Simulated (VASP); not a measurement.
Runs of VASP 6.6.1 on MgO (rocksalt type). The structure is that of space group Fm-3m (No. 225), or close to it. The cells are those of the table. 

| task | level | potentials or basis | cell | cutoff (eV) | gap on the mesh (eV) | pressure (GPa) |
| --- | --- | --- | --- | --- | --- | --- |
| single point | PBE | VASP PAW PBE potentials, release 64 (Mg, O) | a = 2.978 Å, angles 60.0°, 2 atoms | 520 | 4.73 | 4.1 |
| relaxation of cell and atoms | PBE | VASP PAW PBE potentials, release 64 (Mg, O) | relaxed from a = 3.157 Å, angles 60.0°, 2 atoms | 600 | 4.52 | 0.1 |
| electric field gradients | PBE | VASP PAW PBE potentials, release 64 (Mg, O) | a = 3.038 Å, angles 60.0°, 2 atoms | 520 | 4.17 | -4.9 |
| single point | PBE | VASP PAW PBE potentials, release 64 (Mg, O) | a = 3.067 Å, angles 60.0°, 2 atoms | 520 | (b) | -8.5 |
| single point | LDA | VASP PAW LDA potentials, release 64 (Mg, O) | a = 3.008 Å, angles 60.0°, 2 atoms | 520 | 4.37 | -11.8 |
| single point | PBE | VASP PAW PBE potentials, release 64 (Mg, O) | a = 3.038 Å, angles 60.0°, 2 atoms | 520 | 4.17 | -4.9 |
| electric field gradients | PBE | VASP PAW PBE potentials, release 64 (Mg, O) | a = 2.978 Å, angles 60.0°, 2 atoms | 520 | 4.73 | 4.1 |
| electric field gradients | PBE | VASP PAW PBE potentials, release 64 (Mg, O) | a = 3.008 Å, angles 60.0°, 2 atoms | 520 | (a) | -0.7 |

Alike in all rows: no spin polarisation; k mesh 16 × 16 × 16; smearing fermi-dirac 0.05 eV.

Question: Estimate the missing entries.

Answer: (a) 4.44; (b) 3.92.

A k mesh can miss the band edges.

Time and hardware: 8 timed runs behind this (inputs of 2 atoms) took 11 to 55 s of wall time each (median 16 s), on one MPI rank of Intel Xeon 6975P-C (Granite Rapids). Of these: LDA single point, 11 s; PBE single point (3 runs), 15 to 17 s each; PBE cell relaxation, 55 s. Launch command: `mpirun -np 1 vasp_std > vasp.out`. The times give a sense of scale, and aren't a controlled comparison. The hosts were shared, so the times are rough.
